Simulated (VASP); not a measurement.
# SiC (P6_3mc) in VASP: single point with r2SCAN

Aim: the single point of SiC with r2SCAN.

All numbers are computed with VASP 6.6.1; they aren't measurements. Logs are shortened: lines on timing, memory, paths and dates and some standing lists are left out, and cuts for length are marked.

## 1. The cell of the first run

It takes space group P6_3mc (No. 186, hexagonal). The conventional cell has a = 3.078 Å, b = 3.078 Å, c = 15.107 Å, α = 90.00°, β = 90.00°, γ = 120.00°. Si (site symmetry 3m) has 4 C at 1.88 to 1.89 Å within 2.5 Å. Si (site symmetry 3m) has 4 C at 1.88 to 1.89 Å within 2.5 Å. Within 2.5 Å of Si (site symmetry 3m) lie 4 C at 1.89 Å. Within 2.5 Å of C (site symmetry 3m) lie 4 Si at 1.88 to 1.89 Å. Within 2.5 Å of C (site symmetry 3m) lie 4 Si at 1.88 to 1.89 Å. C (site symmetry 3m) has 4 Si at 1.89 Å within 2.5 Å.

## 2. Single point, r2SCAN

File POSCAR:

```
SiC
1.0
    3.0784702620      0.0000000029      0.0000000000
   -1.5392351335      2.6660334502      0.0000000000
    0.0000000000      0.0000000000     15.1069150374
Si C
6 6
Direct
    0.3333333333      0.6666666667      0.8329860579
    0.6666666667      0.3333333333      0.3329860579
    0.6666666667      0.3333333333      0.6665012734
    0.3333333333      0.6666666667      0.1665012734
    0.0000000000      0.0000000000      0.4997218362
    0.0000000000      0.0000000000      0.9997218362
    0.0000000000      0.0000000000      0.8743670387
    0.0000000000      0.0000000000      0.3743670387
    0.3333333333      0.6666666667      0.7079969902
    0.6666666667      0.3333333333      0.2079969902
    0.6666666667      0.3333333333      0.5415278036
    0.3333333333      0.6666666667      0.0415278036
```

File INCAR.step1:

```
SYSTEM = SiC
ALGO = Normal
EDIFF = 1E-4
ENCUT = 520
GGA = PE
ISMEAR = 0
LASPH = .True.
LCHARG = .False.
LREAL = .False.
LWAVE = .True.
NBANDS = 36
NELM = 60
PREC = Accurate
SIGMA = 0.02
```

File INCAR.step2:

```
SYSTEM = SiC
ALGO = Normal
EDIFF = 1E-6
ENCUT = 520
ISIF = 2
ISMEAR = 0
ISTART = 1
LASPH = .True.
LCHARG = .False.
LMIXTAU = .True.
LREAL = .False.
LWAVE = .False.
METAGGA = R2SCAN
NBANDS = 36
NELM = 60
PREC = Accurate
SIGMA = 0.02
```

File KPOINTS:

```
k-points
0
Gamma
  12 12 2
  0 0 0
```

Potentials or basis: VASP PAW PBE potentials, release 64 (Si, C).

The run is started by

```bash
$ cat potpaw_PBE.64/Si/POTCAR potpaw_PBE.64/C/POTCAR > POTCAR
$ cp INCAR.step1 INCAR
$ mpirun -np 1 vasp_std > vasp.out
$ cp INCAR.step2 INCAR
$ mpirun -np 1 vasp_std > vasp.out
```

OUTCAR:

```text
SYSTEM = SiC
   EDIFF = 1E-6
   ENCUT = 520
   ISIF = 2
   ISMEAR = 0
   ISTART = 1
   LASPH = .True.
   LREAL = .False.
   METAGGA = R2SCAN
   NELM = 60
   PREC = Accurate

 ion  position               nearest neighbor table
   1  0.333  0.667  0.833-   7 1.88   7 1.88   7 1.88   9 1.89   3 3.08   3 3.08   3 3.08   6 3.08
                             6 3.08   6 3.08
   2  0.667  0.333  0.333-   8 1.88   8 1.88   8 1.88  10 1.89   4 3.08   4 3.08   4 3.08   5 3.08
                             5 3.08   5 3.08
   3  0.667  0.333  0.667-   9 1.88   9 1.88   9 1.88  11 1.89   1 3.08   1 3.08   1 3.08   5 3.08
                             5 3.08   5 3.08
   4  0.333  0.667  0.167-  10 1.88  10 1.88  10 1.88  12 1.89   2 3.08   2 3.08   2 3.08   6 3.08
                             6 3.08   6 3.08
   5  0.000  0.000  0.500-  11 1.89  11 1.89  11 1.89   8 1.89   2 3.08   2 3.08   2 3.08   3 3.08
                             3 3.08   3 3.08
   6  0.000  0.000  1.000-  12 1.89  12 1.89  12 1.89   7 1.89   1 3.08   1 3.08   1 3.08   4 3.08
                             4 3.08   4 3.08
   7  0.000  0.000  0.874-   1 1.88   1 1.88   1 1.88   6 1.89
   8  0.000  0.000  0.374-   2 1.88   2 1.88   2 1.88   5 1.89
   9  0.333  0.667  0.708-   3 1.88   3 1.88   3 1.88   1 1.89
  10  0.667  0.333  0.208-   4 1.88   4 1.88   4 1.88   2 1.89
  11  0.667  0.333  0.542-   5 1.89   5 1.89   5 1.89   3 1.89
  12  0.333  0.667  0.042-   6 1.89   6 1.89   6 1.89   4 1.89

  LATTYP: Found a hexagonal cell.
 ALAT       =     3.0784702620
 C/A-ratio  =     4.9072798344

  Lattice vectors:

 A1 = (   3.0784702620,   0.0000000029,   0.0000000000)
 A2 = (  -1.5392351335,   2.6660334502,   0.0000000000)
 A3 = (   0.0000000000,   0.0000000000,  15.1069150374)

Analysis of symmetry for initial positions (statically):
=====================================================================
 Subroutine PRICEL returns:
 Original cell was already a primitive cell.

 Routine SETGRP: Setting up the symmetry group for a
 hexagonal supercell.

 Subroutine GETGRP returns: Found 12 space group operations
 (whereof  6 operations were pure point group operations)
 out of a pool of 24 trial point group operations.

The static configuration has the point symmetry C_3v.
 The point group associated with its full space group is C_6v.

Analysis of symmetry for dynamics (positions and initial velocities):
=====================================================================
 Subroutine PRICEL returns:
 Original cell was already a primitive cell.

 Routine SETGRP: Setting up the symmetry group for a
 hexagonal supercell.

 Subroutine GETGRP returns: Found 12 space group operations
 (whereof  6 operations were pure point group operations)
 out of a pool of 24 trial point group operations.

The dynamic configuration has the point symmetry C_3v.
 The point group associated with its full space group is C_6v.

 Subroutine INISYM returns: Found 12 space group operations
 (whereof  6 operations are pure point group operations),
 and found     1 'primitive' translations

----------------------------------------------------------------------------------------

                                     Primitive cell

  volume of cell :     123.9871

  direct lattice vectors                    reciprocal lattice vectors
     3.078470262  0.000000003  0.000000000     0.324836661  0.187544534  0.000000000
    -1.539235134  2.666033450  0.000000000    -0.000000000  0.375089067  0.000000000
     0.000000000  0.000000000 15.106915037     0.000000000  0.000000000  0.066194852

  length of vectors
     3.078470262  3.078470262 15.106915037     0.375089067  0.375089067  0.066194852

  position of ions in fractional coordinates (direct lattice)
     0.333333333  0.666666667  0.832986058
     0.666666667  0.333333333  0.332986058
     0.666666667  0.333333333  0.666501273
     0.333333333  0.666666667  0.166501273
     0.000000000  0.000000000  0.499721836
     0.000000000  0.000000000  0.999721836
     0.000000000  0.000000000  0.874367039
     0.000000000  0.000000000  0.374367039
     0.333333333  0.666666667  0.707996990
     0.666666667  0.333333333  0.207996990
     0.666666667  0.333333333  0.541527804
     0.333333333  0.666666667  0.041527804

  ion indices of the primitive-cell ions
   primitive index   ion index
                 1           1
                 2           2
                 3           3
                 4           4
                 5           5
                 6           6
                 7           7
                 8           8
                 9           9
                10          10
                11          11
                12          12

----------------------------------------------------------------------------------------

 KPOINTS: k-points

Automatic generation of k-mesh.
 Grid dimensions read from file:
 generate k-points for:   12   12    2

 Generating k-lattice:

  Cartesian coordinates                     Fractional coordinates (reciprocal lattice)
     0.027069722  0.015628711  0.000000000     0.083333333 -0.000000000  0.000000000
    -0.000000000  0.031257422  0.000000000     0.000000000  0.083333333  0.000000000
     0.000000000  0.000000000  0.033097426     0.000000000  0.000000000  0.500000000

  Length of vectors
     0.031257422  0.031257422  0.033097426

  Shift w.r.t. Gamma in fractional coordinates (k-lattice)
     0.000000000  0.000000000  0.000000000

 Subroutine IBZKPT returns following result:
 ===========================================

 Found     38 irreducible k-points:

 Following reciprocal coordinates:
            Coordinates               Weight
  0.000000  0.000000  0.000000      1.000000
  0.083333  0.000000  0.000000      6.000000
  0.166667  0.000000  0.000000      6.000000
  0.250000  0.000000  0.000000      6.000000
  0.333333  0.000000  0.000000      6.000000
  0.416667 -0.000000  0.000000      6.000000
[... 16 lines left out ...]
  0.250000  0.000000  0.500000      6.000000
  0.333333  0.000000  0.500000      6.000000
 [... further k-points ...]
   k-points           NKPTS =     38   k-points in BZ     NKDIM =     38   number of bands    NBANDS=     36
   number of dos      NEDOS =    301   number of ions     NIONS =     12
   total plane-waves  NPLWV =  64512
   dimension x,y,z NGX =    24 NGY =   24 NGZ =  112
   dimension x,y,z NGXF=    48 NGYF=   48 NGZF=  224
   ions per type =               6   6
   NGX,Y,Z   is equivalent  to a cutoff of  12.96, 12.96, 12.33 a.u.
   NGXF,Y,Z  is equivalent  to a cutoff of  25.92, 25.92, 24.65 a.u.
 SYSTEM =  SiC
   PREC   = accura    normal or accurate (medium, high low for compatibility)
   ISTART =      1    job   : 0-new  1-cont  2-samecut
   ICHARG =      0    charge: 1-file 2-atom 10-const
   ISPIN  =      1    spin polarized calculation?
   LNONCOLLINEAR =      F non collinear calculations
   LSORBIT =      F    spin-orbit coupling
   LASPH  =      T    aspherical Exc in radial PAW
   ENCUT  =  520.0 eV  38.22 Ry    6.18 a.u.   5.72  5.72 28.09*2*pi/ulx,y,z
   NELM   =     60;   NELMIN=  2; NELMDL=  0     # of ELM steps
   EDIFF  = 0.1E-05   stopping-criterion for ELM
   LREAL  =      F    real-space projection
   EDIFFG = 0.1E-04   stopping-criterion for IOM
   NSW    =      0    number of steps for IOM
   IBRION =     -1    ionic relax: 0-MD 1-quasi-New 2-CG
   NFREE  =      0    steps in history (QN), initial steepest desc. (CG)
   ISIF   =      2    stress and relaxation
   ISYM   =      2    0-nonsym 1-usesym 2-fastsym
   POTIM  = 0.5000    time-step for ionic-motion
   TEBEG  =    0.0;   TEEND  =   0.0 temperature during run
   PSTRESS=    0.0 pullay stress
   NELECT =      48.0000    total number of electrons
   NUPDOWN=      -1.0000    fix difference up-down
   EMIN   =  10.00;   EMAX   =-10.00  energy-range for DOS
   EFERMI =   0.00;   METHOD = LEGACY
   ISMEAR =     0;   SIGMA  =   0.02  broadening in eV -4-tet -1-fermi 0-gaus
   EFERMI_NEDOS =   21; number of points for ismear=-14 and -15
   IALGO  =     38    algorithm
   IMIX   =      4    mixing-type and parameters
     AMIX     =   0.40;   BMIX     =  1.00
     AMIX_MAG =   1.60;   BMIX_MAG =  1.00
  volume/ion in A,a.u.               =      10.33        69.73
  Fermi-wavevector in a.u.,A,eV,Ry     =   1.193154  2.254734 19.369474  1.423616
  Thomas-Fermi vector in A             =   2.329175
   LORBIT       =      0    0 simple, 1 ext, 2 COOP (PROOUT), +10 PAW based schemes
   METAGGA = R2SCAN    functional components
   LHFCALC =     F    Hartree Fock is set to
   AEXX    =    0.0000 exact exchange contribution
   IVDW    =     0    specifies the selected vdW correction
   LEPSILON=     F    determine dielectric tensor
   LRPA    =     F    only Hartree local field effects (RPA)
 non-spin polarized calculation
 Gauss-broadening in eV      SIGMA  =   0.02
  energy-cutoff  :      520.00
  volume of cell :      123.99
 maximum number of plane-waves:      3358
 NGX is ok and might be reduce to    24
   NGX = 11   NGY = 11   NGZ = 57

 number of electron      47.9999998 magnetization

 Free energy of the ion-electron system (eV)
  ---------------------------------------------------
  ext. energy  EPLUGINS =         0.00000000
  ---------------------------------------------------
  free energy    TOTEN  =      -115.96444676 eV

  energy without entropy =     -115.96444676  energy(sigma->0) =     -115.96444676

 E-fermi :   8.1503     XC(G=0): -11.9382

 val. band max:        8.0454903259   @ k =   0.0000   0.0000   0.0000
 cond. band min:      10.4439390041   @ k =   0.5000   0.0000   0.0000
 fundamental gap:      2.3984486781
 Fermi energy:         8.1502560421

 k-point     1 :       0.0000    0.0000    0.0000
  band No.  band energies     occupation
      1      -8.2000      2.00000
      2      -7.6593      2.00000
      3      -7.6229      2.00000
      4      -6.0849      2.00000
      5      -6.0538      2.00000
      6      -4.5701      2.00000
[... 28 lines left out ...]
     35      15.9673      0.00000
     36      16.0430      0.00000
[... 866 lines left out ...]
      6      -3.6048      2.00000
[... 28 lines left out ...]
     35      16.5245      0.00000
     36      16.5245      0.00000

 [... further k-points ...]
[... 5 lines left out ...]
  --------------------------------------------------------------------------------------
  -------------------------------------------------------------------------------------
  Total       -0.1442320     -0.1442320     -0.1433855     -0.0000000      0.0000000      0.0000000
  in kB       -1.8637856     -1.8637856     -1.8528468     -0.0000000      0.0000000      0.0000000
  external PRESSURE =      -1.8601393 kB  Pullay stress =       0.0000000 kB

 VOLUME and BASIS-vectors are now :
 -----------------------------------------------------------------------------
  energy-cutoff  :      520.00
  volume of cell :      123.99
      direct lattice vectors                 reciprocal lattice vectors
     3.078470262  0.000000003  0.000000000     0.324836661  0.187544534  0.000000000
    -1.539235134  2.666033450  0.000000000    -0.000000000  0.375089067  0.000000000
     0.000000000  0.000000000 15.106915037     0.000000000  0.000000000  0.066194852

 POSITION                                       TOTAL-FORCE (eV/Angst)
 -----------------------------------------------------------------------------------
     -0.00000      1.77736     12.58385        -0.000000      0.000000     -0.000911
      1.53924      0.88868      5.03039        -0.000000     -0.000000     -0.000911
      1.53924      0.88868     10.06878         0.000000      0.000000     -0.000754
     -0.00000      1.77736      2.51532        -0.000000     -0.000000     -0.000754
      0.00000      0.00000      7.54926        -0.000000      0.000000      0.000783
      0.00000      0.00000     15.10271         0.000000     -0.000000      0.000783
      0.00000      0.00000     13.20899         0.000000      0.000000      0.000137
      0.00000      0.00000      5.65553        -0.000000      0.000000      0.000137
     -0.00000      1.77736     10.69565         0.000000      0.000000      0.000346
      1.53924      0.88868      3.14219        -0.000000     -0.000000      0.000346
      1.53924      0.88868      8.18081        -0.000000     -0.000000      0.000399
     -0.00000      1.77736      0.62736        -0.000000      0.000000      0.000399
 -----------------------------------------------------------------------------------
    total drift:                               -0.000000     -0.000000      0.000293

  FREE ENERGIE OF THE ION-ELECTRON SYSTEM (eV)
  ---------------------------------------------------
  free  energy   TOTEN  =      -115.9644467609 eV

  energy  without entropy=     -115.9644467609  energy(sigma->0) =     -115.96444676
```

Wall time 8.9 min (1 thread of Intel Xeon Platinum 8259CL at 2.50GHz (Skylake/Cascade Lake), shared host); peak memory 0.32 GiB.

Results:

```yaml
Free_energy: -115.9644 eV
Pressure: -0.2 GPa
Band_gap_on_the_k_mesh: 2.40 eV, indirect (least direct gap 3.56 eV)
```

Caveat: the PAW data sets were made with another functional, which shifts forces and pressure a little.
